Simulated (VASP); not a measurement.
# Cr (Im-3m) in VASP: a series of runs

The runs below take Cr through single point, with PBE.

All numbers are computed with VASP 6.6.1; they aren't measurements. Logs are shortened: lines on timing, memory, paths and dates and some standing lists are left out, and cuts for length are marked.

**1. The cell of the first run**

The structure is cubic, space group Im-3m (No. 229). Conventional cell: a = 2.848 Å, b = 2.848 Å, c = 2.848 Å, α = 90.00°, β = 90.00°, γ = 90.00°. Cr (site symmetry m-3m) has 14 Cr at 2.47 to 2.85 Å within 3.3 Å.

**2. Single point, PBE**

INCAR reads:

```
  PREC = Accurate
  ENCUT = 500
  EDIFF = 1E-6
  ISMEAR = -1
  SIGMA = 0.1
  LREAL = False
  LASPH = True
  NELM = 120
  ALGO = Normal
  ISIF = 2
  LWAVE = False
  LCHARG = False
  GGA = PE
  NBANDS = 12
  GGA_COMPAT = False
```

KPOINTS reads:

```
regular mesh
0
Gamma
  4 4 4
```

POSCAR reads:

```
Cr
1.0
    1.4242148680      1.4242148680      1.4242148680
   -1.4242148680      1.4242148680      1.4242148680
   -1.4242148680     -1.4242148680      1.4242148680
Cr
1
Direct
    0.0000000000      0.0000000000      0.0000000000
```

Potentials or basis: VASP PAW PBE potentials, release 64 (Cr_pv).

Launch:

```bash
> cat potpaw_PBE.64/Cr_pv/POTCAR > POTCAR
> mpirun -np 1 vasp_std > vasp.out
```

OUTCAR:

```text
PREC = Accurate
   ENCUT = 500
   EDIFF = 1E-6
   ISMEAR = -1
   LREAL = False
   LASPH = True
   NELM = 120
   ISIF = 2
   GGA = PE

 ion  position               nearest neighbor table
   1  0.000  0.000  0.000-

  LATTYP: Found a body centered cubic cell.
 ALAT       =     2.8484297360

  Lattice vectors:

 A1 = (   1.4242148680,  -1.4242148680,  -1.4242148680)
 A2 = (   1.4242148680,   1.4242148680,   1.4242148680)
 A3 = (  -1.4242148680,  -1.4242148680,   1.4242148680)

Analysis of symmetry for initial positions (statically):
=====================================================================
 Subroutine PRICEL returns:
 Original cell was already a primitive cell.

 Routine SETGRP: Setting up the symmetry group for a
 body centered cubic supercell.

 Subroutine GETGRP returns: Found 48 space group operations
 (whereof 48 operations were pure point group operations)
 out of a pool of 48 trial point group operations.

The static configuration has the point symmetry O_h .

Analysis of symmetry for dynamics (positions and initial velocities):
=====================================================================
 Subroutine PRICEL returns:
 Original cell was already a primitive cell.

 Routine SETGRP: Setting up the symmetry group for a
 body centered cubic supercell.

 Subroutine GETGRP returns: Found 48 space group operations
 (whereof 48 operations were pure point group operations)
 out of a pool of 48 trial point group operations.

The dynamic configuration has the point symmetry O_h .

 Subroutine INISYM returns: Found 48 space group operations
 (whereof 48 operations are pure point group operations),
 and found     1 'primitive' translations

----------------------------------------------------------------------------------------

                                     Primitive cell

  volume of cell :      11.5554

  direct lattice vectors                    reciprocal lattice vectors
     1.424214868  1.424214868  1.424214868     0.351070622  0.000000000  0.351070622
    -1.424214868  1.424214868  1.424214868    -0.351070622  0.351070622  0.000000000
    -1.424214868 -1.424214868  1.424214868     0.000000000 -0.351070622  0.351070622

  length of vectors
     2.466812512  2.466812512  2.466812512     0.496488835  0.496488835  0.496488835

  position of ions in fractional coordinates (direct lattice)
     0.000000000  0.000000000  0.000000000

  ion indices of the primitive-cell ions
   primitive index   ion index
                 1           1
[... 55 lines left out ...]
   EDIFF  = 0.1E-05   stopping-criterion for ELM
   LREAL  =      F    real-space projection
[... 7 lines left out ...]
   TEBEG  =    0.0;   TEEND  =   0.0 temperature during run
   PSTRESS=    0.0 pullay stress
   NELECT =      12.0000    total number of electrons
   NUPDOWN=      -1.0000    fix difference up-down
   EMIN   =  10.00;   EMAX   =-10.00  energy-range for DOS
   EFERMI =   0.00;   METHOD = LEGACY
   ISMEAR =    -1;   SIGMA  =   0.10  broadening in eV -4-tet -1-fermi 0-gaus
   EFERMI_NEDOS =   21; number of points for ismear=-14 and -15
   IALGO  =     38    algorithm
   IMIX   =      4    mixing-type and parameters
     AMIX     =   0.40;   BMIX     =  1.00
     AMIX_MAG =   1.60;   BMIX_MAG =  1.00
  volume/ion in A,a.u.               =      11.56        77.98
  Fermi-wavevector in a.u.,A,eV,Ry     =   1.657829  3.132843 37.394212  2.748397
  Thomas-Fermi vector in A             =   2.745515
   LORBIT       =      0    0 simple, 1 ext, 2 COOP (PROOUT), +10 PAW based schemes
   GGA     = PE    functional components
   LHFCALC =     F    Hartree Fock is set to
   AEXX    =    0.0000 exact exchange contribution
   IVDW    =     0    specifies the selected vdW correction
   LEPSILON=     F    determine dielectric tensor
   LRPA    =     F    only Hartree local field effects (RPA)
 non-spin polarized calculation
  energy-cutoff  :      500.00
  volume of cell :       11.56
 maximum number of plane-waves:       321
 NGX is ok and might be reduce to    18
   NGX =  9   NGY =  9   NGZ =  9

 number of electron      11.9999993 magnetization

 Free energy of the ion-electron system (eV)
  ---------------------------------------------------
  ext. energy  EPLUGINS =         0.00000000
  ---------------------------------------------------
  free energy    TOTEN  =        -9.48316028 eV

  energy without entropy =       -9.47400089  energy(sigma->0) =       -9.47858059

 E-fermi :  11.0799     XC(G=0): -13.6520

 val. band max:       10.6715187572   @ k =   0.2500   0.2500   0.2500
 cond. band min:      11.4591724129   @ k =   0.5000   0.2500   0.2500
 fundamental gap:      0.7876536557
 Fermi energy:        11.0799171691

 k-point     1 :       0.0000    0.0000    0.0000
  band No.  band energies     occupation
      1     -31.6001      2.00000
      2     -31.6001      2.00000
      3     -31.6001      2.00000
      4       3.1155      2.00000
      5      10.1731      1.99977
      6      10.1731      1.99977
      7      10.1731      1.99977
      8      12.2377      0.00002
      9      12.2377      0.00002
     10      18.3025      0.00000
     11      33.2532      0.00000
     12      33.2532      0.00000
[... 91 lines left out ...]
 k-point     8 :       0.5000    0.5000    0.5000
  band No.  band energies     occupation
      1     -32.2324      2.00000
      2     -32.2324      2.00000
      3     -32.2324      2.00000
      4       6.7269      2.00000
      5       6.7269      2.00000
      6      13.5517      0.00000
      7      13.5517      0.00000
      8      13.5517      0.00000
      9      18.2995      0.00000
     10      21.5904      0.00000
     11      21.5904      0.00000
     12      21.5904      0.00000

------------------------ aborting loop because EDIFF is reached ----------------------------------------

  FORCE on cell =-STRESS in cart. coord.  units (eV):
  Direction    XX          YY          ZZ          XY          YZ          ZX
  --------------------------------------------------------------------------------------
  -------------------------------------------------------------------------------------
  Total       -0.1152758     -0.1152758     -0.1152758     -0.0000000      0.0000000      0.0000000
  in kB      -15.9831398    -15.9831398    -15.9831398     -0.0000000      0.0000000      0.0000000
  external PRESSURE =     -15.9831398 kB  Pullay stress =       0.0000000 kB

 VOLUME and BASIS-vectors are now :
 -----------------------------------------------------------------------------
  energy-cutoff  :      500.00
  volume of cell :       11.56
      direct lattice vectors                 reciprocal lattice vectors
     1.424214868  1.424214868  1.424214868     0.351070622  0.000000000  0.351070622
    -1.424214868  1.424214868  1.424214868    -0.351070622  0.351070622  0.000000000
    -1.424214868 -1.424214868  1.424214868     0.000000000 -0.351070622  0.351070622

 POSITION                                       TOTAL-FORCE (eV/Angst)
 -----------------------------------------------------------------------------------
      0.00000      0.00000      0.00000        -0.000000     -0.000000     -0.000000
 -----------------------------------------------------------------------------------
    total drift:                               -0.000000      0.000000     -0.000000

  FREE ENERGIE OF THE ION-ELECTRON SYSTEM (eV)
  ---------------------------------------------------
  free  energy   TOTEN  =        -9.4831602838 eV

  energy  without entropy=       -9.4740008909  energy(sigma->0) =       -9.47858059
```

OSZICAR:

```text
N       E                     dE             d eps       ncg     rms          rms(c)
DAV:   1     0.811225430507E+02    0.81123E+02   -0.73775E+03   192   0.119E+03
DAV:   2    -0.983986524847E+01   -0.90962E+02   -0.87897E+02   200   0.305E+02
DAV:   3    -0.110038232688E+02   -0.11640E+01   -0.11590E+01   220   0.405E+01
DAV:   4    -0.110111200098E+02   -0.72967E-02   -0.72965E-02   204   0.316E+00
DAV:   5    -0.110112041949E+02   -0.84185E-04   -0.84185E-04   208   0.312E-01    0.129E+01
DAV:   6    -0.951172001633E+01    0.14995E+01   -0.40615E+00   192   0.355E+01    0.213E+00
DAV:   7    -0.949001248517E+01    0.21708E-01   -0.76531E-02   200   0.444E+00    0.106E+00
DAV:   8    -0.948315414632E+01    0.68583E-02   -0.37202E-03   208   0.923E-01    0.721E-02
DAV:   9    -0.948317896554E+01   -0.24819E-04   -0.12262E-04   196   0.160E-01    0.357E-02
DAV:  10    -0.948316199962E+01    0.16966E-04   -0.36609E-06   200   0.247E-02    0.673E-03
DAV:  11    -0.948316022003E+01    0.17796E-05   -0.52559E-07    96   0.114E-02    0.139E-03
DAV:  12    -0.948316028383E+01   -0.63800E-07   -0.42787E-08    96   0.296E-03
   1 F= -.94831603E+01 E0= -.94785806E+01  d E =-.915939E-02
```

Run time: 1.4 s. Hardware: 1 thread of Intel Xeon 6975P-C (Granite Rapids), shared host; peak memory 0.11 GiB.

Results:

```
Free energy            : -9.4832 eV
Pressure               : -1.6 GPa
Band gap on the k mesh : zero (band 6 reaches 13.55 eV, above the bottom of band 7 at 10.17 eV)
```

Caveat: the k points lie up to 0.78 Å⁻¹ apart; the run has no spin polarisation. Spin polarisation is off, so any magnetic state and its effect on volume and gap are missing.

**3. Single point, PBE**

INCAR reads:

```
SYSTEM = Cr
PREC = Accurate ; ENCUT = 500
EDIFF = 1E-6 ; ISMEAR = -1
SIGMA = 0.1 ; LREAL = .FALSE.
LASPH = .TRUE. ; NELM = 120
ALGO = Normal ; ISIF = 2
LWAVE = .FALSE. ; LCHARG = .FALSE.
GGA = PE ; NBANDS = 12
GGA_COMPAT = .FALSE.
```

KPOINTS reads:

```
Automatic mesh
0
G
  4 4 4
  0 0 0
```

POSCAR is that of step 2.

Potentials or basis: VASP PAW PBE potentials, release 64 (Cr_pv).

Launch:

```bash
> cat potpaw_PBE.64/Cr_pv/POTCAR > POTCAR
> mpirun -np 1 vasp_std > vasp.out
```

Wall time 1.5 s (1 thread of Intel Xeon 6975P-C (Granite Rapids), shared host); peak memory 0.11 GiB.

Results (log left out):

```yaml
Free_energy: -9.4832 eV
Pressure: -1.6 GPa
Band_gap_on_the_k_mesh: zero (band 6 reaches 13.55 eV, above the bottom of band 7 at 10.17 eV)
```

Levels at points of the mesh, in eV from the Fermi level:
| k point | band 3 | band 4 | band 5 | band 6 | band 7 | band 8 | band 9 | band 10 |
| --- | --- | --- | --- | --- | --- | --- | --- | --- |
| (0.00, 0.00, 0.00) | -42.68 | -7.96 | -0.91 | -0.91 | -0.91 | 1.16 | 1.16 | 7.22 |
| (0.50, 0.00, 0.00) | -42.69 | -4.48 | -2.47 | 1.01 | 1.16 | 1.50 | 2.87 | 7.22 |
| (0.50, 0.50, 0.50) | -43.31 | -4.35 | -4.35 | 2.47 | 2.47 | 2.47 | 7.22 | 10.51 |

Caveat: the k points lie up to 0.78 Å⁻¹ apart; the run has no spin polarisation. Spin polarisation is off, so any magnetic state and its effect on volume and gap are missing.
